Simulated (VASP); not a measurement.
Runs of VASP 6.6.1 on Ga2N. The structure is that of space group Fm-3m (No. 225), or close to it. The cells are those of the table. The cell was generated, and may not be a known phase.

| spin | cell | k mesh | smearing | gap on the mesh (eV) | pressure (GPa) | moment (μB) |
| --- | --- | --- | --- | --- | --- | --- |
| collinear, ferromagnetic start | a = 4.020 Å, angles 60.0°, 3 atoms | 6 × 6 × 6 | gaussian 0.1 eV | none | 0.0 | 0.00 |
| collinear, ferromagnetic start | a = 4.304 Å, angles 60.0°, 3 atoms | 6 × 6 × 6 | gaussian 0.1 eV | none | -9.5 | 0.00 |
| off | a = 4.032 Å, angles 60.0°, 3 atoms | 14 × 14 × 14 | methfessel-paxton 0.1 eV | none | (a) | - |
| off | a = 4.304 Å, angles 60.0°, 3 atoms | 6 × 6 × 6 | gaussian 0.1 eV | none | -9.5 | - |

Alike in all rows: task single point; level PBE; potentials or basis VASP PAW PBE potentials, release 64 (Ga_d, N); cutoff (eV) 600.

Estimate the missing entries.

(a) 0.1.

Caveats: the cell stands under tension (at least some runs).

A k mesh can miss the band edges, and the runs leave out spin-orbit coupling on Ga.

A gap of «none» marks levels without a gap at the run's occupations.

Run times: 4 timed runs behind this (PBE single point; inputs of 3 atoms) took 37 to 88 s of wall time each, on one MPI rank of Intel Xeon 8481C. Launch command: `mpirun -np 1 vasp_std > vasp.out`. The hosts were shared with other jobs, which can slow a run.
